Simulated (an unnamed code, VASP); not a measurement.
# BaGaSiCl in VASP and in the unnamed code

```
Ba Ga Si Cl
1.0
     6.26771    0.00000    0.00000
    -3.13385    5.42800    0.00000
     0.00000    0.00000    5.37691
Ba Ga Si Cl
1 1 1 1
Cartesian
  0.0000 3.6187 0.0000
  3.1339 1.8093 0.0000
  3.1339 1.8093 2.6885
  0.0000 3.6187 2.6885
```

Alike in both runs: functional PBE; k mesh 3 × 3 × 3; occupations gaussian, width 0.15 eV; no spin polarisation.

The unnamed code relaxed the structure, and its values are those at the end. VASP's run is a single point on that final structure, the one shown.

|  | VASP | unnamed code |
| --- | --- | --- |
| version | VASP 6.6.1 | unnamed code |
| potentials or method | VASP PAW PBE potentials, release 64 (Ba_sv, Ga_d, Si, Cl) | scalar-relativistic, plane waves, PAW |
| plane-wave cutoff (eV) | 500 | 420 |
| valence electrons in the cell | 34 | 34 |

```csv
,VASP,unnamed code,unnamed code less VASP
gap on the k mesh at the Fermi level (eV),none,none,-
pressure (GPa),0.5,0.1,-0.41
```

A gap of «none» marks a metal or a gap that the smearing closes.

The k mesh is coarse, so the values compare programs but aren't converged. Neither program's run includes spin-orbit coupling.

How long it took:

- unnamed code: 57 s of wall time on 1 thread of an Arm Neoverse N1, started by `dft run input.yaml --threads 1 --pin off --max-ram 2560MiB --backend cpu --events-out ev --progress --plain --runs-dir out`.

Each time is that of a single run on a shared host, so it is rough. The unnamed code's time covers its whole relaxation, of 10 steps. The unnamed code was a development build.
